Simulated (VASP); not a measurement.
Here is a VASP 6.6.1 calculation.

The input INCAR:

```
ALGO = Normal
EDIFF = 1E-6
ENCUT = 520
ISIF = 2
ISMEAR = 1
LASPH = True
LCHARG = False
LREAL = False
LWAVE = False
NBANDS = 31
NELM = 100
PREC = Accurate
SIGMA = 0.1
```

Contents of KPOINTS:

```
k-points
0
Gamma
  4 4 4
```

Contents of POSCAR:

```
Cd3Pd
1.0
    4.2756400000      0.0201900000      0.0259700000
    0.0201900000      4.1730800000      0.0134200000
    0.0259700000      0.0134200000      4.1940300000
Cd Pd
3 1
Direct
    0.9788645079      0.5329314438      0.5107730393
    0.4968800000      0.0185300000      0.5352900000
    0.4881100000      0.5065700000      0.9662900000
    0.9595000000      0.0200600000      0.9918600000
```

Potentials or basis: VASP PAW LDA potentials, release 64 (Cd, Pd).

Command:

```bash
$ cat potpaw_LDA.64/Cd/POTCAR potpaw_LDA.64/Pd/POTCAR > POTCAR
$ mpirun -np 1 vasp_std > vasp.out
```

(1) Predict the largest force.

(2) What does it give for the pressure?

(3) Predict the band gap on the k mesh.

Results:

(1) 1.232 eV/Å.

(2) -4.4 GPa.

(3) zero (bands 23 and 24 overlap by 4.83 eV).

Caveat: the k points lie up to 0.38 Å⁻¹ apart, too coarse for converged energies and pressures of a metal; forces of over 1 eV/Å act on the atoms, so gaps and moduli don't describe the material at rest.

The LDA single point behind this (4 atoms in its input) took 24 s on one MPI rank of Intel Xeon 6975P-C (Granite Rapids). The host was shared, so the time is rough.
